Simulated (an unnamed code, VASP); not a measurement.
# One calculation of Sr2Ge2As, two programs

File INCAR:

```
SYSTEM = Sr2Ge2As
PREC = Accurate
ENCUT = 520
EDIFF = 1E-6
ISMEAR = 0
SIGMA = 0.1
LREAL = .FALSE.
LASPH = .TRUE.
NELM = 100
ALGO = Normal
ISIF = 2
LWAVE = .FALSE.
LCHARG = .TRUE.
GGA = PE
LELF = .TRUE.
LVHAR = .TRUE.
NBANDS = 34
```

KPOINTS

```
regular mesh
0
G
  6 6 4
  0 0 0
```

POSCAR

```
Sr2Ge2As
1.0
    4.7121713200      0.0000000000      0.0000000000
   -2.3560856600      4.0808600700      0.0000000000
    0.0000000000      0.0000000000      6.2539783900
Sr Ge As
2 2 1
Direct
    0.3333333300      0.6666666700      0.8144244800
    0.6666666700      0.3333333300      0.1855755200
    0.0000000000      0.0000000000      0.1715468500
    0.0000000000      0.0000000000      0.8284531500
    0.0000000000      0.0000000000      0.5000000000
```

Input for the unnamed code:

```yaml
crystal:
  lattice:
    - [4.71217132, 0.0, 0.0]
    - [-2.35608566, 4.08086007, 0.0]
    - [0.0, 0.0, 6.25397839]
  atoms:
    - { symbol: Sr, position: [0.33333333, 0.66666667, 0.81442448] }
    - { symbol: Sr, position: [0.66666667, 0.33333333, 0.18557552] }
    - { symbol: Ge, position: [0.0, 0.0, 0.17154685] }
    - { symbol: Ge, position: [0.0, 0.0, 0.82845315] }
    - { symbol: As, position: [0.0, 0.0, 0.5] }
basis:
  ecutwfc: 420
kpoints:
  mp_grid: { grid: [6, 6, 4] }
hamiltonian:
  xc: pbe
scf:
  occupations: { method: gaussian, width: 0.1 }
  lower_state_search: "off"
output:
  forces: true
  stress: true
  eigenvalues: true
```

Alike in both runs: task single point; functional PBE; k mesh 6 × 6 × 4; occupations gaussian, width 0.1 eV; no spin polarisation.

|  | VASP | unnamed code |
| --- | --- | --- |
| version | VASP 6.6.1 | unnamed code |
| potentials or method | VASP PAW PBE potentials, release 64 (Sr_sv, Ge_d, As) | scalar-relativistic, plane waves, PAW |
| plane-wave cutoff (eV) | 520 | 420 |
| valence electrons in the cell | 53 | 63 |

|  | VASP | unnamed code | unnamed code less VASP |
| --- | --- | --- | --- |
| gap on the k mesh at the Fermi level (eV) | none | none | - |
| rms of the force components (eV/Å) | 1.375 | 1.355 | -0.0201 |

Atom by atom the forces differ by 0.021 eV/Å (rms over components). A gap of «none» marks a metal or a gap that the smearing closes. With one functional, cell and mesh, what is left measures potentials, basis and numerics. VASP's potentials hold 53 valence electrons a cell and the unnamed code's 63, so a difference there can come from the potentials and not from the codes.

Cost of the runs:

|  | unnamed code | VASP |
| --- | --- | --- |
| wall time | 8.6 s | not given |
| run on | 1 thread | 1 core |
| processor | Intel Xeon Platinum 8259CL (Skylake/Cascade Lake) | Intel Xeon 6975P-C (Granite Rapids) |
| launch command | `dft run input.yaml --threads 1 --pin off --max-ram 2560MiB --backend cpu --events-out ev --progress --plain --runs-dir out` | `mpirun -np 1 vasp_std > vasp.out` |

Each time is that of a single run on a shared host, so it is rough. A time includes anything else that the run computed. The unnamed code was a development build.
